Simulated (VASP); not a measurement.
Input of a VASP 6.6.1 run:

Contents of INCAR:

```
SYSTEM = AlB2N3
  PREC = Accurate
  ENCUT = 600
  EDIFF = 1E-6
  ISMEAR = -1
  SIGMA = 0.02
  LREAL = .False.
  LASPH = .True.
  NELM = 60
  ALGO = Normal
  ISIF = 3
  LWAVE = .False.
  LCHARG = .False.
  GGA = PE
  IBRION = 2
  NSW = 80
  EDIFFG = -0.005
```

KPOINTS

```
Automatic mesh
0
Gamma
  12 12 12
  0 0 0
```

POSCAR

```
AlB2N3
1.0
   -1.2822534472      1.2822534472      5.4401406465
    1.2822534472     -1.2822534472      5.4401406465
    1.2822534472      1.2822534472     -5.4401406465
B N Al
2 3 1
Direct
    0.8333333333      0.8333333333      0.0000000000
    0.1666666667      0.1666666667      0.0000000000
    0.2500000000      0.7500000000      0.5000000000
    0.5833333333      0.0833333333      0.5000000000
    0.9166666667      0.4166666667      0.5000000000
    0.5000000000      0.5000000000      0.0000000000
```

Potentials or basis: VASP PAW PBE potentials, release 64 (B, N, Al).

Launch:

```console
$ cat potpaw_PBE.64/B/POTCAR potpaw_PBE.64/N/POTCAR potpaw_PBE.64/Al/POTCAR > POTCAR
$ mpirun -np 1 vasp_std > vasp.out
```

Q: What does it give for the band gap on the k mesh?

A: 3.21 eV (least direct gap 3.58 eV).

Q: Estimate the relaxed cell.

A: a = 6.284 Å, b = 6.284 Å, c = 6.284 Å, α = 154.98°, β = 154.98°, γ = 35.68°.

Q: Estimate the relaxed volume.

A: 7.39 Å³/atom.

Final structure:
```cif
data_structure
_symmetry_space_group_name_H-M 'P 1'
_symmetry_Int_Tables_number 1
_cell_length_a 6.2841
_cell_length_b 6.2841
_cell_length_c 6.2841
_cell_angle_alpha 154.979
_cell_angle_beta 154.979
_cell_angle_gamma 35.679
_cell_volume 44.34
loop_
_atom_site_label
_atom_site_type_symbol
_atom_site_fract_x
_atom_site_fract_y
_atom_site_fract_z
_atom_site_occupancy
B1 B 0.82432 0.82432 0.00000 1
B2 B 0.17568 0.17568 0.00000 1
N1 N 0.25000 0.75000 0.50000 1
N2 N 0.60281 0.10281 0.50000 1
N3 N 0.89719 0.39719 0.50000 1
Al1 Al 0.50000 0.50000 0.00000 1
```

Caveat: the volume moved by over 15 % at a fixed basis, so the end points are rough. A k mesh can miss the band edges.

Time and hardware: the PBE cell relaxation behind this (6 atoms in its input) needed 65 min of wall time on one MPI rank of Intel Xeon 8259CL. The host was shared, so the time is rough.
